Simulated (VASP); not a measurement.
# As in VASP: single point with PBEsol+D4

Aim: the single point of As with PBEsol+D4.

All numbers are computed with VASP 6.6.1; they aren't measurements. Logs are shortened: lines on timing, memory, paths and dates and some standing lists are left out, and cuts for length are marked.

## 1. The cell of the first run

The cell holds a sheet with vacuum, 2 atoms: a = 3.526 Å, b = 3.526 Å, c = 26.600 Å, α = 90.00°, β = 90.00°, γ = 120.00°.

## 2. Single point, PBEsol+D4

Contents of INCAR:

```
SYSTEM = As
ALGO = Normal ; DIPOL = 0.5 0.5 0.289
EDIFF = 1E-6 ; ENCUT = 400
GGA = PS ; GGA_COMPAT = .FALSE.
IDIPOL = 3 ; ISIF = 2
ISMEAR = 0 ; IVDW = 13
LASPH = .TRUE. ; LCHARG = .FALSE.
LDIPOL = .TRUE. ; LREAL = .FALSE.
LWAVE = .FALSE. ; NBANDS = 12
NELM = 120 ; NELMDL = -8
PREC = Accurate ; SIGMA = 0.03
```

Contents of KPOINTS:

```
k-points
0
G
  12 12 1
  0 0 0
```

Contents of POSCAR:

```
As
1.0
    3.5256610172      0.0000000000      0.0000000000
   -1.7628305086      3.0533120061      0.0000000000
    0.0000000000      0.0000000000     26.6000000028
As
2
Direct
    0.3333333333      0.6666666667      0.2632802952
    0.6666666667      0.3333333333      0.3156670731
```

Potentials or basis: VASP PAW PBE potentials, release 64 (As).

The run is started by

```
$ cat potpaw_PBE.64/As/POTCAR > POTCAR
$ mpirun -np 1 vasp_std > vasp.out
```

OUTCAR:

```text
SYSTEM = As
   EDIFF = 1E-6
   ENCUT = 400
   GGA = PS
   ISIF = 2
   ISMEAR = 0
   IVDW = 13
   LASPH = .TRUE.
   LREAL = .FALSE.
   NELM = 120
   NELMDL = -8
   PREC = Accurate

 ion  position               nearest neighbor table
   1  0.333  0.667  0.263-   2 2.47   2 2.47   2 2.47
   2  0.667  0.333  0.316-   1 2.47   1 2.47   1 2.47

  LATTYP: Found a hexagonal cell.
 ALAT       =     3.5256610172
 C/A-ratio  =     7.5446844926

  Lattice vectors:

 A1 = (   3.5256610172,   0.0000000000,   0.0000000000)
 A2 = (  -1.7628305086,   3.0533120061,   0.0000000000)
 A3 = (   0.0000000000,   0.0000000000,  26.6000000028)

Analysis of symmetry for initial positions (statically):
=====================================================================
 Subroutine PRICEL returns:
 Original cell was already a primitive cell.

 Routine SETGRP: Setting up the symmetry group for a
 hexagonal supercell.

 Subroutine GETGRP returns: Found 12 space group operations
 (whereof  6 operations were pure point group operations)
 out of a pool of 24 trial point group operations.

The static configuration has the point symmetry C_3v.
 The point group associated with its full space group is D_3d.

Analysis of symmetry for dynamics (positions and initial velocities):
=====================================================================
 Subroutine PRICEL returns:
 Original cell was already a primitive cell.

 Routine SETGRP: Setting up the symmetry group for a
 hexagonal supercell.

 Subroutine GETGRP returns: Found 12 space group operations
 (whereof  6 operations were pure point group operations)
 out of a pool of 24 trial point group operations.

The dynamic configuration has the point symmetry C_3v.
 The point group associated with its full space group is D_3d.

 Subroutine INISYM returns: Found 12 space group operations
 (whereof  6 operations are pure point group operations),
 and found     1 'primitive' translations

----------------------------------------------------------------------------------------

                                     Primitive cell

  volume of cell :     286.3475

  direct lattice vectors                    reciprocal lattice vectors
     3.525661017  0.000000000  0.000000000     0.283634755  0.163756602  0.000000000
    -1.762830509  3.053312006  0.000000000     0.000000000  0.327513205  0.000000000
     0.000000000  0.000000000 26.600000003     0.000000000  0.000000000  0.037593985

  length of vectors
     3.525661017  3.525661017 26.600000003     0.327513205  0.327513205  0.037593985

  position of ions in fractional coordinates (direct lattice)
     0.333333333  0.666666667  0.263280295
     0.666666667  0.333333333  0.315667073

  ion indices of the primitive-cell ions
   primitive index   ion index
                 1           1
                 2           2

----------------------------------------------------------------------------------------

 KPOINTS: k-points

Automatic generation of k-mesh.
 Grid dimensions read from file:
 generate k-points for:   12   12    1

 Generating k-lattice:

  Cartesian coordinates                     Fractional coordinates (reciprocal lattice)
     0.023636230  0.013646384  0.000000000     0.083333333  0.000000000  0.000000000
     0.000000000  0.027292767  0.000000000     0.000000000  0.083333333  0.000000000
     0.000000000  0.000000000  0.037593985     0.000000000  0.000000000  1.000000000

  Length of vectors
     0.027292767  0.027292767  0.037593985

  Shift w.r.t. Gamma in fractional coordinates (k-lattice)
     0.000000000  0.000000000  0.000000000

 Subroutine IBZKPT returns following result:
 ===========================================

 Found     19 irreducible k-points:

 Following reciprocal coordinates:
            Coordinates               Weight
  0.000000  0.000000  0.000000      1.000000
  0.083333  0.000000  0.000000      6.000000
  0.166667  0.000000  0.000000      6.000000
  0.250000  0.000000  0.000000      6.000000
  0.333333  0.000000  0.000000      6.000000
  0.416667  0.000000  0.000000      6.000000
[... 11 lines left out ...]
  0.333333  0.250000  0.000000     12.000000
  0.333333  0.333333  0.000000      2.000000
   k-points           NKPTS =     19   k-points in BZ     NKDIM =     19   number of bands    NBANDS=     12
   number of dos      NEDOS =    301   number of ions     NIONS =      2
   total plane-waves  NPLWV = 103680
   dimension x,y,z NGX =    24 NGY =   24 NGZ =  180
   dimension x,y,z NGXF=    48 NGYF=   48 NGZF=  360
   ions per type =               2
   NGX,Y,Z   is equivalent  to a cutoff of  11.32, 11.32, 11.25 a.u.
   NGXF,Y,Z  is equivalent  to a cutoff of  22.63, 22.63, 22.50 a.u.
 SYSTEM =  As
   PREC   = accura    normal or accurate (medium, high low for compatibility)
   ISTART =      0    job   : 0-new  1-cont  2-samecut
   ICHARG =      2    charge: 1-file 2-atom 10-const
   ISPIN  =      1    spin polarized calculation?
   LNONCOLLINEAR =      F non collinear calculations
   LSORBIT =      F    spin-orbit coupling
   LASPH  =      T    aspherical Exc in radial PAW
   ENCUT  =  400.0 eV  29.40 Ry    5.42 a.u.   5.75  5.75 43.38*2*pi/ulx,y,z
   NELM   =    120;   NELMIN=  2; NELMDL= -8     # of ELM steps
   EDIFF  = 0.1E-05   stopping-criterion for ELM
   LREAL  =      F    real-space projection
   EDIFFG = 0.1E-04   stopping-criterion for IOM
   NSW    =      0    number of steps for IOM
   IBRION =     -1    ionic relax: 0-MD 1-quasi-New 2-CG
   NFREE  =      0    steps in history (QN), initial steepest desc. (CG)
   ISIF   =      2    stress and relaxation
   ISYM   =      2    0-nonsym 1-usesym 2-fastsym
   POTIM  = 0.5000    time-step for ionic-motion
   TEBEG  =    0.0;   TEEND  =   0.0 temperature during run
   PSTRESS=    0.0 pullay stress
   NELECT =      10.0000    total number of electrons
   NUPDOWN=      -1.0000    fix difference up-down
   EMIN   =  10.00;   EMAX   =-10.00  energy-range for DOS
   EFERMI =   0.00;   METHOD = LEGACY
   ISMEAR =     0;   SIGMA  =   0.03  broadening in eV -4-tet -1-fermi 0-gaus
   EFERMI_NEDOS =   21; number of points for ismear=-14 and -15
   IALGO  =     38    algorithm
   IMIX   =      4    mixing-type and parameters
     AMIX     =   0.40;   BMIX     =  1.00
     AMIX_MAG =   1.60;   BMIX_MAG =  1.00
  volume/ion in A,a.u.               =     143.17       966.18
  Fermi-wavevector in a.u.,A,eV,Ry     =   0.535111  1.011213  3.895941  0.286344
  Thomas-Fermi vector in A             =   1.559825
   LORBIT       =      0    0 simple, 1 ext, 2 COOP (PROOUT), +10 PAW based schemes
   GGA     = PS    functional components
   LHFCALC =     F    Hartree Fock is set to
   AEXX    =    0.0000 exact exchange contribution
   IVDW    =    13    specifies the selected vdW correction
   LEPSILON=     F    determine dielectric tensor
   LRPA    =     F    only Hartree local field effects (RPA)
 non-spin polarized calculation
 Gauss-broadening in eV      SIGMA  =   0.03
  energy-cutoff  :      400.00
  volume of cell :      286.35
 maximum number of plane-waves:      5225
 NGX is ok and might be reduce to    24

 dipolmoment           0.000000      0.000000     -0.000006 electrons x Angstroem

 number of electron      10.0000003 magnetization

 dipolmoment           0.000000      0.000000      0.000001 electrons x Angstroem

 Free energy of the ion-electron system (eV)
  ---------------------------------------------------
  ext. energy  EPLUGINS =         0.00000000
  ---------------------------------------------------
  free energy    TOTEN  =       -10.00898508 eV

  energy without entropy =      -10.00898508  energy(sigma->0) =      -10.00898508

 E-fermi :  -3.6334     XC(G=0):  -2.0063

 val. band max:       -3.7956312514   @ k =   0.0000   0.0000   0.0000
 cond. band min:      -2.3626793248   @ k =   0.3333   0.0000   0.0000
 fundamental gap:      1.4329519267
 Fermi energy:        -3.6334107689

 k-point     1 :       0.0000    0.0000    0.0000
  band No.  band energies     occupation
      1     -17.8044      2.00000
      2     -11.2140      2.00000
      3      -4.6445      2.00000
      4      -3.7956      2.00000
      5      -3.7956      2.00000
      6      -1.6661      0.00000
      7      -0.2421      0.00000
      8      -0.2421      0.00000
      9       0.9873      0.00000
     10       1.2523      0.00000
     11       1.6441      0.00000
     12       1.9269      0.00000

 k-point     2 :       0.0833    0.0000    0.0000
  band No.  band energies     occupation
      1     -17.7060      2.00000
      2     -11.1852      2.00000
      3      -4.7607      2.00000
      4      -4.5892      2.00000
      5      -4.0252      2.00000
      6      -1.0785      0.00000
      7      -0.3214      0.00000
      8      -0.0101      0.00000
      9       1.1352      0.00000
     10       1.3657      0.00000
     11       1.7553      0.00000
     12       2.0434      0.00000

 k-point     3 :       0.1667    0.0000    0.0000
  band No.  band energies     occupation
      1     -17.4131      2.00000
      2     -11.1470      2.00000
      3      -6.2153      2.00000
      4      -4.5274      2.00000
      5      -4.4590      2.00000
      6      -1.5668      0.00000
      7       0.4318      0.00000
      8       0.4391      0.00000
      9       1.4914      0.00000
     10       1.7274      0.00000
     11       2.0877      0.00000
     12       2.3791      0.00000
[... 211 lines left out ...]
 k-point    18 :       0.3333    0.2500    0.0000
  band No.  band energies     occupation
      1     -14.6586      2.00000
      2     -13.3520      2.00000
      3      -8.3315      2.00000
      4      -6.5281      2.00000
      5      -5.5509      2.00000
      6      -1.8137      0.00000
      7       0.2049      0.00000
      8       0.9080      0.00000
      9       3.9298      0.00000
     10       4.5282      0.00000
     11       4.8684      0.00000
     12       5.3958      0.00000

 k-point    19 :       0.3333    0.3333    0.0000
  band No.  band energies     occupation
      1     -13.9841      2.00000
      2     -13.9841      2.00000
      3      -8.5910      2.00000
      4      -6.0121      2.00000
      5      -6.0121      2.00000
      6      -2.0897      0.00000
      7       0.7345      0.00000
      8       0.7345      0.00000
      9       4.2127      0.00000
     10       5.2914      0.00000
     11       5.2915      0.00000
     12       5.9808      0.00000

------------------------ aborting loop because EDIFF is reached ----------------------------------------

 vacuum level on the upper side and lower side of the slab       (xc-potential included)        -0.007        -0.007

  DFT-D4 for vdW energy calculation

  Edisp (eV):   -0.23722

  FORCE on cell =-STRESS in cart. coord.  units (eV):
  Direction    XX          YY          ZZ          XY          YZ          ZX
  --------------------------------------------------------------------------------------
  -------------------------------------------------------------------------------------
  Total       0.11115     0.11115     0.16087     0.00000     0.00000     0.00000
  in kB       0.62189     0.62189     0.90013     0.00000     0.00000     0.00000
  external pressure =        0.71 kB  Pullay stress =        0.00 kB

 VOLUME and BASIS-vectors are now :
 -----------------------------------------------------------------------------
  energy-cutoff  :      400.00
  volume of cell :      286.35
      direct lattice vectors                 reciprocal lattice vectors
     3.525661017  0.000000000  0.000000000     0.283634755  0.163756602  0.000000000
    -1.762830509  3.053312006  0.000000000     0.000000000  0.327513205  0.000000000
     0.000000000  0.000000000 26.600000003     0.000000000  0.000000000  0.037593985

 POSITION                                       TOTAL-FORCE (eV/Angst)
 -----------------------------------------------------------------------------------
     -0.00000      2.03554      7.00326         0.000000      0.000000     -0.119420
      1.76283      1.01777      8.39674        -0.000000     -0.000000      0.119420
 -----------------------------------------------------------------------------------
    total drift:                               -0.000000     -0.000000      0.000010

  FREE ENERGIE OF THE ION-ELECTRON SYSTEM (eV)
  ---------------------------------------------------
  free  energy   TOTEN  =       -10.2462100699 eV

  energy  without entropy=      -10.2462100699  energy(sigma->0) =      -10.24621007

 vacuum level on the upper side and lower side of the slab         1.459         1.458
```

Wall time 57 s (1 thread of Intel Xeon 8481C, shared host); peak memory 0.3 GiB.

What came out:

| Item | Value |
| --- | --- |
| Free energy | -10.2462 eV |
| Largest force | 0.119 eV/Å |
| Band gap on the k mesh | 1.43 eV (least direct gap 2.13 eV) |
| Dispersion energy per atom | -0.119 eV |

Forces on the atoms (eV/Å):
```
As   0.000  0.000 -0.119
As   0.000  0.000  0.119
```

Levels at points of the mesh, in eV from the valence-band top:
| k point | band 1 | band 2 | band 3 | band 4 | band 5 | band 6 | band 7 | band 8 | band 9 | band 10 |
| --- | --- | --- | --- | --- | --- | --- | --- | --- | --- | --- |
| (0.00, 0.00, 0.00) | -14.01 | -7.42 | -0.85 | 0.00 | 0.00 | 2.13 | 3.55 | 3.55 | 4.78 | 5.05 |
| (0.50, 0.00, 0.00) | -11.37 | -9.37 | -3.71 | -2.04 | -1.83 | 1.83 | 2.94 | 4.55 | 6.07 | 8.38 |

Caveat: the PAW data sets were made with another functional, which shifts forces and pressure a little.
